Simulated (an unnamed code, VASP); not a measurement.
One calculation of Ta3S5, two programs

```
Ta S
1.0
     6.08630    0.00000    0.00000
    -3.04315    5.27089    0.00000
     0.00000    0.00000    9.60327
Ta S
3 5
Direct
  0.50000 0.00000 0.00000
  0.00000 0.50000 0.00000
  0.50000 0.50000 0.00000
  0.50000 0.00000 0.50000
  0.00000 0.50000 0.50000
  0.50000 0.50000 0.50000
  0.00000 0.00000 0.67090
  0.00000 0.00000 0.32910
```

Alike in both runs: task single point; functional PBE; k mesh 3 × 3 × 2; occupations gaussian, width 0.1 eV; collinear spin.

|  | VASP | unnamed code |
| --- | --- | --- |
| version | VASP 6.6.1 | unnamed code |
| potentials or method | VASP PAW PBE potentials, release 64 (Ta_sv_GW, S) | scalar-relativistic, plane waves, PAW |
| plane-wave cutoff (eV) | 500 | 420 |
| valence electrons in the cell | 69 | 69 |

VASP gave:

```
gap on the k mesh at the Fermi level (eV)                     : none
pressure (GPa)                                                : -10.2
traceless stress, the component that is largest in VASP (GPa) : 5.08
rms of the force components (eV/Å)                            : 0.084
net moment per atom (μB)                                      : 0.30
size of the moment on the site where the two differ most (μB) : 0.67
```

Problem. Estimate the unnamed code's values.

Solution. gap on the k mesh at the Fermi level (eV): none; pressure (GPa): -10.8; traceless stress, the component that is largest in VASP (GPa): 5.52; rms of the force components (eV/Å): 0.019; net moment per atom (μB): 0.18; size of the moment on the site where the two differ most (μB): 0.05.

The net moments are unlike, so the other rows may belong to different states. Site moments also hang on the region over which each program counts them. Atom by atom the forces differ by 0.065 eV/Å (rms over components). A gap of «none» marks a metal or a gap that the smearing closes.

The k mesh is coarse, so the values compare programs but aren't converged. Neither program's run includes spin-orbit coupling.

Time and hardware:

|  | VASP | unnamed code |
| --- | --- | --- |
| wall time | not given | 21 s |
| run on | 1 core | 1 thread |
| processor | Intel Xeon Platinum 8259CL (Skylake/Cascade Lake) | Arm Neoverse V2 |
| launch command | `mpirun -np 1 vasp_std > vasp.out` | `dft run input.yaml --threads 1 --pin off --max-ram 2560MiB --backend cpu --events-out ev --progress --plain --runs-dir out` |

Each run was timed once on a host shared with other jobs, which can slow it. A time includes anything else that the run computed. The unnamed code was a development build. These times show the scale of the cost.
